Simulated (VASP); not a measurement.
ScAl3: single point with PBE

ScAl3:

```
CELL_PARAMETERS angstrom
4.14562 0.00000 0.00000
0.00000 4.14562 0.00000
0.00000 0.00000 4.14562
ATOMIC_POSITIONS crystal
Sc 0.00000 0.00000 0.00000
Al 0.50000 0.00000 0.50000
Al 0.00000 0.50000 0.50000
Al 0.50000 0.50000 0.00000
```

```
Program                : VASP 6.6.1
Task                   : single point
Functional             : PBE
Potentials or basis    : VASP PAW PBE potentials, release 64 (Sc_sv, Al)
Cutoff                 : 500 eV
k mesh                 : 10 × 10 × 10
Occupations            : gaussian, width 0.1 eV
Spin                   : no spin polarisation
Dipole correction      : no
Further INCAR settings : ALGO = Normal; EDIFF = 1e-06; NBANDS = 18
```

- Pressure: -2.4 GPa
- Band gap on the k mesh: zero (bands 10 and 11 overlap by 3.70 eV)

Levels at points of the mesh, in eV from the Fermi level:
```
           k point  band 7  band 8  band 9  band 10  band 11  band 12  band 13  band 14
(0.00, 0.00, 0.00)   -2.59   -1.80   -1.80    -1.80     1.26     1.27     1.27     1.27
(0.50, 0.00, 0.00)   -1.66   -1.66   -1.40     0.62     0.93     0.93     1.35     1.58
(0.50, 0.50, 0.00)   -5.58   -4.27   -0.52    -0.52     1.18     1.32     1.99     2.39
(0.50, 0.50, 0.50)   -4.74   -4.33   -2.92    -2.92    -2.92     0.85     2.50     2.50
```

Run time: 81 s on 1 thread of Intel(R) Xeon(R) Processor (Emerald Rapids) (shared host), peak memory 0.21 GiB.
